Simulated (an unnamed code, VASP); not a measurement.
# Si5P2 in VASP and in the unnamed code

The input INCAR:

```
SYSTEM = Si5P2
ALGO     = Normal         ! electronic algorithm
EDIFF    = 1E-6           ! SCF threshold, eV
EDIFFG   = -0.01          ! ionic threshold
ENCUT    = 600            ! plane-wave cutoff, eV
GGA      = PE             ! functional
IBRION   = 2              ! ionic algorithm
ISIF     = 3              ! what is computed and relaxed
ISMEAR   = 0              ! smearing method
KPAR     = 4            
LASPH    = .TRUE.         ! aspherical terms in the spheres
LCHARG   = .FALSE.        ! write CHGCAR
LREAL    = .FALSE.        ! projectors in reciprocal space
LWAVE    = .FALSE.        ! write WAVECAR
NELM     = 60             ! most SCF steps
NSW      = 100            ! ionic steps
PREC     = Accurate       ! precision mode
SIGMA    = 0.02           ! smearing width, eV
```

File KPOINTS:

```
k-points
0
G
  12 12 1
  0 0 0
```

The input POSCAR:

```
Si5P2
1.0
    3.6864522153      0.0000000000      0.0000000000
   -1.8432261076      3.1925612683      0.0000000000
    0.0000000000      0.0000000000     26.4805206594
Si P
10 4
Direct
    0.6666666667      0.3333333333      0.8947912187
    0.3333333333      0.6666666667      0.1052087813
    0.3333333333      0.6666666667      0.0163864336
    0.6666666667      0.3333333333      0.9836135664
    0.6666666667      0.3333333333      0.3337894873
    0.0000000000      0.0000000000      0.4554232675
    0.6666666667      0.3333333333      0.4226176433
    0.3333333333      0.6666666667      0.6662105127
    0.0000000000      0.0000000000      0.5445767325
    0.3333333333      0.6666666667      0.5773823567
    0.0000000000      0.0000000000      0.8585893720
    0.0000000000      0.0000000000      0.1414106280
    0.3333333333      0.6666666667      0.2975403603
    0.6666666667      0.3333333333      0.7024596397
```

Input for the unnamed code:

```yaml
crystal:
  lattice:
    - [3.6864522153, 0.0, 0.0]
    - [-1.8432261076, 3.1925612683, 0.0]
    - [0.0, 0.0, 26.4805206594]
  atoms:
    - { symbol: Si, position: [0.6666666667, 0.3333333333, 0.8947912187] }
    - { symbol: Si, position: [0.3333333333, 0.6666666667, 0.1052087813] }
    - { symbol: Si, position: [0.3333333333, 0.6666666667, 0.0163864336] }
    - { symbol: Si, position: [0.6666666667, 0.3333333333, 0.9836135664] }
    - { symbol: Si, position: [0.6666666667, 0.3333333333, 0.3337894873] }
    - { symbol: Si, position: [0.0, 0.0, 0.4554232675] }
    - { symbol: Si, position: [0.6666666667, 0.3333333333, 0.4226176433] }
    - { symbol: Si, position: [0.3333333333, 0.6666666667, 0.6662105127] }
    - { symbol: Si, position: [0.0, 0.0, 0.5445767325] }
    - { symbol: Si, position: [0.3333333333, 0.6666666667, 0.5773823567] }
    - { symbol: P, position: [0.0, 0.0, 0.858589372] }
    - { symbol: P, position: [0.0, 0.0, 0.141410628] }
    - { symbol: P, position: [0.3333333333, 0.6666666667, 0.2975403603] }
    - { symbol: P, position: [0.6666666667, 0.3333333333, 0.7024596397] }
basis:
  ecutwfc: 420
kpoints:
  mp_grid: { grid: [12, 12, 1] }
hamiltonian:
  xc: pbe
scf:
  occupations: { method: gaussian, width: 0.02 }
output:
  forces: true
  stress: true
  eigenvalues: true
relax:
  adjacent_minimum: "off"
  f_tol: 0.01
  max_steps: 80
  cell: { stress_tol: 0.05 }
```

Alike in both runs: task relaxation of cell and atoms; functional PBE; k mesh 12 × 12 × 1; occupations gaussian, width 0.02 eV; no spin polarisation.

|  | VASP | unnamed code |
| --- | --- | --- |
| version | VASP 6.6.1 | unnamed code |
| potentials or method | VASP PAW PBE potentials, release 64 (Si, P) | scalar-relativistic, plane waves, PAW |
| plane-wave cutoff (eV) | 600 | 420 |
| valence electrons in the cell | 60 | 60 |

|  | VASP | unnamed code | unnamed code less VASP |
| --- | --- | --- | --- |
| gap on the k mesh at the Fermi level, each at its own relaxed structure (eV) | 0.65 | 0.65 | -0.003 |
| relaxed volume (Å³/atom) | 22.24 | 22.26 | +0.025 |
| relaxed length of the cell vector where the two differ most in proportion (Å) | 3.685 | 3.686 | +0.0015 |

Time and hardware:

|  | VASP | unnamed code |
| --- | --- | --- |
| wall time | not given | 82 s |
| run on | 4 cores (one MPI rank each) | 1 thread |
| processor | Intel Xeon Platinum 8488C (Sapphire Rapids) | Intel Xeon at 2.5 GHz (Skylake/Cascade Lake) |
| launch command | `mpirun -np 4 vasp_std > vasp.out` | `dft run input.yaml --threads 1 --pin off --max-ram 2560MiB --backend cpu --events-out ev --progress --plain --runs-dir out` |

Each run was timed once on a shared host, so it is rough. The unnamed code's time covers its whole relaxation, of 2 steps. The unnamed code was a development build.
